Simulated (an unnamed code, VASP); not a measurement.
# CsSnBr3: VASP beside the unnamed code

File INCAR:

```
PREC     = Accurate       # precision mode
ENCUT    = 500            # plane-wave cutoff, eV
EDIFF    = 1E-6           # SCF threshold, eV
ISMEAR   = 0              # smearing method
SIGMA    = 0.01           # smearing width, eV
LREAL    = F              # projectors in reciprocal space
LASPH    = T              # aspherical terms in the spheres
NELM     = 120            # most SCF steps
ALGO     = Normal         # electronic algorithm
ISIF     = 2              # what is computed and relaxed
LWAVE    = F              # write WAVECAR
LCHARG   = F              # write CHGCAR
GGA      = PE             # functional
NBANDS   = 30             # bands
GGA_COMPAT= F
```

The input KPOINTS:

```
Automatic mesh
0
Gamma
  4 4 4
```

Contents of POSCAR:

```
CsSnBr3
1.0
    5.8411490944      0.0000000000      0.0000000000
    0.0000000000      5.8411490944      0.0000000000
    0.0000000000      0.0000000000      5.8411490944
Cs Sn Br
1 1 3
Direct
    0.0000000000      0.0000000000      0.0000000000
    0.5000000000      0.5000000000      0.5000000000
    0.5000000000      0.5000000000      0.0000000000
    0.5000000000      0.0000000000      0.5000000000
    0.0000000000      0.5000000000      0.5000000000
```

Input for the unnamed code:

```yaml
crystal:
  lattice:
    - [5.8411490944, 0.0, 0.0]
    - [0.0, 5.8411490944, 0.0]
    - [0.0, 0.0, 5.8411490944]
  atoms:
    - { symbol: Cs, position: [0.0, 0.0, 0.0] }
    - { symbol: Sn, position: [0.5, 0.5, 0.5] }
    - { symbol: Br, position: [0.5, 0.5, 0.0] }
    - { symbol: Br, position: [0.5, 0.0, 0.5] }
    - { symbol: Br, position: [0.0, 0.5, 0.5] }
kpoints:
  mp_grid: { grid: [4, 4, 4] }
hamiltonian:
  xc: pbe
scf:
  occupations: { method: fixed }
  n_extra_bands: 5
output:
  forces: true
  stress: true
  eigenvalues: true
```

Alike in both runs: task single point; functional PBE; k mesh 4 × 4 × 4; no spin polarisation.

|  | VASP | unnamed code |
| --- | --- | --- |
| version | VASP 6.6.1 | unnamed code |
| potentials or method | VASP PAW PBE potentials, release 64 (Cs_sv, Sn_d, Br) | plane waves, PAW |
| plane-wave cutoff (eV) | 500 | 420 |
| occupations | gaussian, width 0.01 eV | fixed |
| valence electrons in the cell | 44 | 44 |

|  | VASP | unnamed code | unnamed code less VASP |
| --- | --- | --- | --- |
| gap on the k mesh at the Fermi level (eV) | 0.50 | 0.50 | 0.000 |
| pressure (GPa) | 0.7 | 0.7 | +0.01 |

Spin-orbit coupling is off throughout.

Time and hardware:

|  | VASP | unnamed code |
| --- | --- | --- |
| wall time | not given | 1.3 s |
| run on | 1 core | 4 threads |
| processor | Intel Xeon 8259CL | Arm Neoverse V2 |
| launch command | `mpirun -np 1 vasp_std > vasp.out` | `dft run input.yaml --threads 4 --pin off --max-ram 4608MiB --backend cpu --events-out ev --progress --plain --runs-dir out` |

Each time is that of a single run on a shared host, so it is rough. A time includes anything else that the run computed. The unnamed code was a development build.
